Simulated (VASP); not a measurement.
# KTmTe2 (P-3m1) in VASP: single point with PBE

Aim: the single point of KTmTe2 with PBE.

Everything below comes from runs of VASP 6.6.1. Logs are shortened: lines on timing, memory, paths and dates and some standing lists are left out, and cuts for length are marked.

**1. The cell of the first run**

It takes space group P-3m1 (No. 164, trigonal). Conventional cell: a = 4.138 Å, b = 4.138 Å, c = 7.798 Å, α = 90.00°, β = 90.00°, γ = 120.00°. Within 4.4 Å of K (site symmetry -3m) lie 6 Te at 3.33 Å and 2 Tm at 3.90 Å and 6 K at 4.14 Å. Tm (site symmetry -3m) has 6 Te at 2.86 Å within 3.8 Å. Within 3.8 Å of Te (site symmetry 3m) lie 3 Tm at 2.86 Å and 3 K at 3.33 Å.

**2. Single point, PBE**

Contents of INCAR:

```
SYSTEM = KTmTe2
ALGO = Normal
EDIFF = 1E-6
ENCUT = 600
GGA = PE
GGA_COMPAT = .False.
ISIF = 2
ISMEAR = 0
LASPH = .True.
LCHARG = .False.
LMAXMIX = 6
LREAL = .False.
LWAVE = .False.
NBANDS = 30
NELM = 200
PREC = Accurate
SIGMA = 0.1
```

Contents of KPOINTS:

```
k-points
0
Gamma
  6 6 2
  0 0 0
```

Contents of POSCAR:

```
KTmTe2
1.0
    4.1381944300      0.0000000000      0.0000000000
   -2.0690972100      3.5837815000      0.0000000000
    0.0000000000      0.0000000000      7.7979506100
K Tm Te
1 1 2
Direct
    0.0000000000      0.0000000000      0.5000000000
    0.0000000000      0.0000000000      0.0000000000
    0.6666666700      0.3333333300      0.7979580200
    0.3333333300      0.6666666700      0.2020419800
```

Potentials or basis: VASP PAW PBE potentials, release 64 (K_sv, Tm, Te).

Started as:

```console
$ cat potpaw_PBE.64/K_sv/POTCAR potpaw_PBE.64/Tm/POTCAR potpaw_PBE.64/Te/POTCAR > POTCAR
$ mpirun -np 1 vasp_std > vasp.out
```

OUTCAR:

```text
SYSTEM = KTmTe2
   EDIFF = 1E-6
   ENCUT = 600
   GGA = PE
   ISIF = 2
   ISMEAR = 0
   LASPH = .True.
   LREAL = .False.
   NELM = 200
   PREC = Accurate

 ion  position               nearest neighbor table
   1  0.000  0.000  0.500-   3 3.33   4 3.33   4 3.33   3 3.33   3 3.33   4 3.33
   2  0.000  0.000  0.000-   3 2.86   4 2.86   4 2.86   3 2.86   3 2.86   4 2.86
   3  0.667  0.333  0.798-   2 2.86   2 2.86   2 2.86   1 3.33   1 3.33   1 3.33
   4  0.333  0.667  0.202-   2 2.86   2 2.86   2 2.86   1 3.33   1 3.33   1 3.33

  LATTYP: Found a hexagonal cell.
 ALAT       =     4.1381944300
 C/A-ratio  =     1.8843847823

  Lattice vectors:

 A1 = (   4.1381944300,   0.0000000000,   0.0000000000)
 A2 = (  -2.0690972100,   3.5837815000,   0.0000000000)
 A3 = (   0.0000000000,   0.0000000000,   7.7979506100)

Analysis of symmetry for initial positions (statically):
=====================================================================
 Subroutine PRICEL returns:
 Original cell was already a primitive cell.

 Routine SETGRP: Setting up the symmetry group for a
 hexagonal supercell.

 Subroutine GETGRP returns: Found 12 space group operations
 (whereof 12 operations were pure point group operations)
 out of a pool of 24 trial point group operations.

The static configuration has the point symmetry D_3d.

Analysis of symmetry for dynamics (positions and initial velocities):
=====================================================================
 Subroutine PRICEL returns:
 Original cell was already a primitive cell.

 Routine SETGRP: Setting up the symmetry group for a
 hexagonal supercell.

 Subroutine GETGRP returns: Found 12 space group operations
 (whereof 12 operations were pure point group operations)
 out of a pool of 24 trial point group operations.

The dynamic configuration has the point symmetry D_3d.

 Subroutine INISYM returns: Found 12 space group operations
 (whereof 12 operations are pure point group operations),
 and found     1 'primitive' translations

----------------------------------------------------------------------------------------

                                     Primitive cell

  volume of cell :     115.6466

  direct lattice vectors                    reciprocal lattice vectors
     4.138194430  0.000000000  0.000000000     0.241651285  0.139517434  0.000000000
    -2.069097210  3.583781500  0.000000000     0.000000000  0.279034869  0.000000000
     0.000000000  0.000000000  7.797950610     0.000000000  0.000000000  0.128238822

  length of vectors
     4.138194430  4.138194426  7.797950610     0.279034868  0.279034869  0.128238822

  position of ions in fractional coordinates (direct lattice)
     0.000000000  0.000000000  0.500000000
     0.000000000  0.000000000  0.000000000
     0.666666670  0.333333330  0.797958020
     0.333333330  0.666666670  0.202041980

  ion indices of the primitive-cell ions
   primitive index   ion index
                 1           1
                 2           2
                 3           3
                 4           4

----------------------------------------------------------------------------------------

 KPOINTS: k-points

Automatic generation of k-mesh.
 Grid dimensions read from file:
 generate k-points for:    6    6    2

 Generating k-lattice:

  Cartesian coordinates                     Fractional coordinates (reciprocal lattice)
     0.040275214  0.023252906  0.000000000     0.166666667  0.000000000  0.000000000
     0.000000000  0.046505811  0.000000000     0.000000000  0.166666667  0.000000000
     0.000000000  0.000000000  0.064119411     0.000000000  0.000000000  0.500000000

  Length of vectors
     0.046505811  0.046505811  0.064119411

  Shift w.r.t. Gamma in fractional coordinates (k-lattice)
     0.000000000  0.000000000  0.000000000

 Subroutine IBZKPT returns following result:
 ===========================================

 Found     14 irreducible k-points:

 Following reciprocal coordinates:
            Coordinates               Weight
  0.000000  0.000000  0.000000      1.000000
  0.166667  0.000000  0.000000      6.000000
  0.333333  0.000000  0.000000      6.000000
  0.500000 -0.000000  0.000000      3.000000
  0.166667  0.166667  0.000000      6.000000
  0.333333  0.166667  0.000000     12.000000
  0.333333  0.333333  0.000000      2.000000
  0.000000  0.000000  0.500000      1.000000
  0.166667  0.000000  0.500000      6.000000
  0.333333  0.000000  0.500000      6.000000
  0.500000 -0.000000  0.500000      3.000000
  0.166667  0.166667  0.500000      6.000000
  0.333333  0.166667  0.500000     12.000000
  0.333333  0.333333  0.500000      2.000000
   k-points           NKPTS =     14   k-points in BZ     NKDIM =     14   number of bands    NBANDS=     30
   number of dos      NEDOS =    301   number of ions     NIONS =      4
   total plane-waves  NPLWV =  82944
   dimension x,y,z NGX =    36 NGY =   36 NGZ =   64
   dimension x,y,z NGXF=    72 NGYF=   72 NGZF=  128
   ions per type =               1   1   2
   NGX,Y,Z   is equivalent  to a cutoff of  14.46, 14.46, 13.64 a.u.
   NGXF,Y,Z  is equivalent  to a cutoff of  28.92, 28.92, 27.29 a.u.
 SYSTEM =  KTmTe2
   PREC   = accura    normal or accurate (medium, high low for compatibility)
   ISTART =      0    job   : 0-new  1-cont  2-samecut
   ICHARG =      2    charge: 1-file 2-atom 10-const
   ISPIN  =      1    spin polarized calculation?
   LNONCOLLINEAR =      F non collinear calculations
   LSORBIT =      F    spin-orbit coupling
   LASPH  =      T    aspherical Exc in radial PAW
   ENCUT  =  600.0 eV  44.10 Ry    6.64 a.u.   8.27  8.27 15.57*2*pi/ulx,y,z
   NELM   =    200;   NELMIN=  2; NELMDL= -5     # of ELM steps
   EDIFF  = 0.1E-05   stopping-criterion for ELM
   LREAL  =      F    real-space projection
   EDIFFG = 0.1E-04   stopping-criterion for IOM
   NSW    =      0    number of steps for IOM
   IBRION =     -1    ionic relax: 0-MD 1-quasi-New 2-CG
   NFREE  =      0    steps in history (QN), initial steepest desc. (CG)
   ISIF   =      2    stress and relaxation
   ISYM   =      2    0-nonsym 1-usesym 2-fastsym
   POTIM  = 0.5000    time-step for ionic-motion
   TEBEG  =    0.0;   TEEND  =   0.0 temperature during run
   PSTRESS=    0.0 pullay stress
   NELECT =      44.0000    total number of electrons
   NUPDOWN=      -1.0000    fix difference up-down
   EMIN   =  10.00;   EMAX   =-10.00  energy-range for DOS
   EFERMI =   0.00;   METHOD = LEGACY
   ISMEAR =     0;   SIGMA  =   0.10  broadening in eV -4-tet -1-fermi 0-gaus
   EFERMI_NEDOS =   21; number of points for ismear=-14 and -15
   IALGO  =     38    algorithm
   IMIX   =      4    mixing-type and parameters
     AMIX     =   0.40;   BMIX     =  1.00
     AMIX_MAG =   1.60;   BMIX_MAG =  1.00
  volume/ion in A,a.u.               =      28.91       195.11
  Fermi-wavevector in a.u.,A,eV,Ry     =   1.186264  2.241714 19.146428  1.407223
  Thomas-Fermi vector in A             =   2.322441
   LORBIT       =      0    0 simple, 1 ext, 2 COOP (PROOUT), +10 PAW based schemes
   GGA     = PE    functional components
   LHFCALC =     F    Hartree Fock is set to
   AEXX    =    0.0000 exact exchange contribution
   IVDW    =     0    specifies the selected vdW correction
   LEPSILON=     F    determine dielectric tensor
   LRPA    =     F    only Hartree local field effects (RPA)
 non-spin polarized calculation
 Gauss-broadening in eV      SIGMA  =   0.10
  energy-cutoff  :      600.00
  volume of cell :      115.65
 maximum number of plane-waves:      3878
 NGX is ok and might be reduce to    36
   NGX = 17   NGY = 17   NGZ = 31

 number of electron      43.9999993 magnetization

 Free energy of the ion-electron system (eV)
  ---------------------------------------------------
  ext. energy  EPLUGINS =         0.00000000
  ---------------------------------------------------
  free energy    TOTEN  =       -14.99633405 eV

  energy without entropy =      -14.91310159  energy(sigma->0) =      -14.95471782

 E-fermi :   4.0296     XC(G=0):  -9.4189

 val. band max:        4.0181670870   @ k =   0.1667   0.0000   0.5000
 cond. band min:       4.0328446001   @ k =   0.1667   0.0000   0.0000
 fundamental gap:      0.0146775132
 Fermi energy:         4.0295614321

 k-point     1 :       0.0000    0.0000    0.0000
  band No.  band energies     occupation
      1     -45.2724      2.00000
      2     -25.9398      2.00000
      3     -18.6908      2.00000
      4     -18.5921      2.00000
      5     -18.5921      2.00000
      6      -9.6099      2.00000
[... 22 lines left out ...]
     29       9.0687      0.00000
     30       9.0687      0.00000

 k-point     2 :       0.1667    0.0000    0.0000
  band No.  band energies     occupation
      1     -45.2714      2.00000
      2     -25.9357      2.00000
      3     -18.6792      2.00000
      4     -18.6349      2.00000
      5     -18.6004      2.00000
      6      -9.5798      2.00000
[... 22 lines left out ...]
     29       9.4668      0.00000
     30      10.2368      0.00000

 k-point     3 :       0.3333    0.0000    0.0000
  band No.  band energies     occupation
      1     -45.2694      2.00000
      2     -25.9273      2.00000
      3     -18.7202      2.00000
      4     -18.6538      2.00000
      5     -18.6170      2.00000
      6      -9.6171      2.00000
[... 22 lines left out ...]
     29      10.0538      0.00000
     30      10.2901      0.00000

 k-point     4 :       0.5000   -0.0000    0.0000
  band No.  band energies     occupation
      1     -45.2684      2.00000
      2     -25.9232      2.00000
      3     -18.7610      2.00000
      4     -18.6418      2.00000
      5     -18.6253      2.00000
      6      -9.6762      2.00000
[... 286 lines left out ...]
     29       9.7524      0.00000
     30      10.1295      0.00000

 k-point    13 :       0.3333    0.1667    0.5000
  band No.  band energies     occupation
      1     -45.2684      2.00000
      2     -25.9232      2.00000
      3     -18.7380      2.00000
      4     -18.6502      2.00000
      5     -18.6402      2.00000
      6      -9.6430      2.00000
[... 22 lines left out ...]
     29       9.9035      0.00000
     30      10.5305      0.00000

 k-point    14 :       0.3333    0.3333    0.5000
  band No.  band energies     occupation
      1     -45.2679      2.00000
      2     -25.9211      2.00000
      3     -18.7055      2.00000
      4     -18.7055      2.00000
      5     -18.6365      2.00000
      6      -9.5909      2.00000
[... 22 lines left out ...]
     29      10.9751      0.00000
     30      10.9951      0.00000

------------------------ aborting loop because EDIFF is reached ----------------------------------------

  FORCE on cell =-STRESS in cart. coord.  units (eV):
  Direction    XX          YY          ZZ          XY          YZ          ZX
  --------------------------------------------------------------------------------------
  -------------------------------------------------------------------------------------
  Total        8.1504477      8.1504477      9.1007595      0.0000000      0.0000000     -0.0000000
  in kB      112.9169532    112.9169530    126.0826495      0.0000002      0.0000000     -0.0000000
  external PRESSURE =     117.3055186 kB  Pullay stress =       0.0000000 kB

 VOLUME and BASIS-vectors are now :
 -----------------------------------------------------------------------------
  energy-cutoff  :      600.00
  volume of cell :      115.65
      direct lattice vectors                 reciprocal lattice vectors
     4.138194430  0.000000000  0.000000000     0.241651285  0.139517434  0.000000000
    -2.069097210  3.583781500  0.000000000     0.000000000  0.279034869  0.000000000
     0.000000000  0.000000000  7.797950610     0.000000000  0.000000000  0.128238822

 POSITION                                       TOTAL-FORCE (eV/Angst)
 -----------------------------------------------------------------------------------
      0.00000      0.00000      3.89898         0.000000      0.000000      0.000000
      0.00000      0.00000      0.00000         0.000000      0.000000      0.000000
      2.06910      1.19459      6.22244        -0.000000      0.000000     -1.311222
     -0.00000      2.38919      1.57551         0.000000     -0.000000      1.311222
 -----------------------------------------------------------------------------------
    total drift:                               -0.000000     -0.000000      0.000000

  FREE ENERGIE OF THE ION-ELECTRON SYSTEM (eV)
  ---------------------------------------------------
  free  energy   TOTEN  =       -14.9963340453 eV

  energy  without entropy=      -14.9131015944  energy(sigma->0) =      -14.95471782
```

It took 4.2 min on 1 thread of Intel Xeon Platinum 8259CL at 2.50GHz (Skylake/Cascade Lake), shared host; peak memory 0.31 GiB.

Results:

```
Free energy            : -14.9963 eV
Pressure               : 11.7 GPa
Largest force          : 1.311 eV/Å
Band gap on the k mesh : zero (band 22 reaches 4.88 eV, above the bottom of band 23 at 3.94 eV)
```

Forces in eV/Å, atoms in the order of the input:
```
K    0.000  0.000  0.000
Tm   0.000  0.000  0.000
Te   0.000  0.000 -1.311
Te   0.000  0.000  1.311
```

Stress tensor (GPa, compression positive):
```
11.29  0.00  0.00
 0.00 11.29  0.00
 0.00  0.00 12.61
```

Levels at points of the mesh, in eV from the Fermi level:
```
           k point  band 18  band 19  band 20  band 21  band 22  band 23  band 24  band 25  band 26  band 27
(0.00, 0.00, 0.00)    -0.18    -0.18    -0.14     0.40     0.85     0.85     2.19     3.21     3.21     4.13
(0.50, 0.00, 0.00)    -0.26    -0.25    -0.19    -0.10    -0.06     0.09     1.79     3.47     5.03     5.12
(0.00, 0.00, 0.50)    -0.18    -0.18    -0.15    -0.05     0.69     0.69     3.32     3.32     3.45     3.89
(0.50, 0.00, 0.50)    -0.26    -0.26    -0.19    -0.10    -0.05     0.06     2.04     3.64     4.18     4.68
```

Caveat: the k points lie up to 0.40 Å⁻¹ apart; spin-orbit coupling is left out, which moves the levels of the heavy elements; without U or exact exchange the f levels are misplaced, which can close gaps and shift moments and volumes; forces of over 1 eV/Å act on the atoms, so gaps and moduli don't describe the material at rest. Spin polarisation is off, so any magnetic state and its effect on volume and gap are missing.
